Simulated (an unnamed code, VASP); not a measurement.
# InAs: VASP beside the unnamed code

```xyz
2
Lattice="0.0000 2.7778 2.7778 2.7778 0.0000 2.7778 2.7778 2.7778 0.0000" Properties=species:S:1:pos:R:3 pbc="T T T"
In    2.8400    2.7778    2.7778
As   -0.0952    0.0000    0.0000
```

Change from the starting cell: mode 4 frozen in at -0.096 Å, equal normal strain along x, y and z -0.0083.

Alike in both runs: task single point; functional LDA; k mesh 14 × 14 × 14; occupations gaussian, width 0.15 eV; no spin polarisation.

|  | VASP | unnamed code |
| --- | --- | --- |
| version | VASP 6.6.1 | unnamed code |
| potentials or method | VASP PAW LDA potentials, release 64 (In_d, As), cutoff 500 eV | scalar-relativistic, plane waves, PAW |
| valence electrons in the cell | 18 | 28 |

|  | VASP | unnamed code | unnamed code less VASP |
| --- | --- | --- | --- |
| gap on the k mesh at the Fermi level (eV) | none | none | - |
| pressure (GPa) | 3.1 | 2.7 | -0.36 |
| traceless stress, the component that is largest in VASP (GPa) | 2.32 | 2.29 | -0.021 |
| rms of the force components (eV/Å) | 0.327 | 0.321 | -0.0064 |

LDA's correlation is that of Perdew and Zunger in VASP and of Perdew and Wang (1992) in the unnamed code. Atom by atom the forces differ by 0.006 eV/Å (rms over components). A gap of «none» marks a metal or a gap that the smearing closes. VASP's potentials hold 18 valence electrons a cell and the unnamed code's 28, so a difference there can come from the potentials and not from the codes.

How long it took:

- unnamed code: 45 s of wall time on 1 thread of an Arm Neoverse N1, started by `dft run input.yaml --threads 1 --pin off --max-ram 2048MiB --backend cpu --events-out ev --progress --plain --runs-dir out`.

Each run was timed once on a shared host, so it is rough. A time includes anything else that the run computed. The unnamed code was a development build. These times show the scale of the cost.
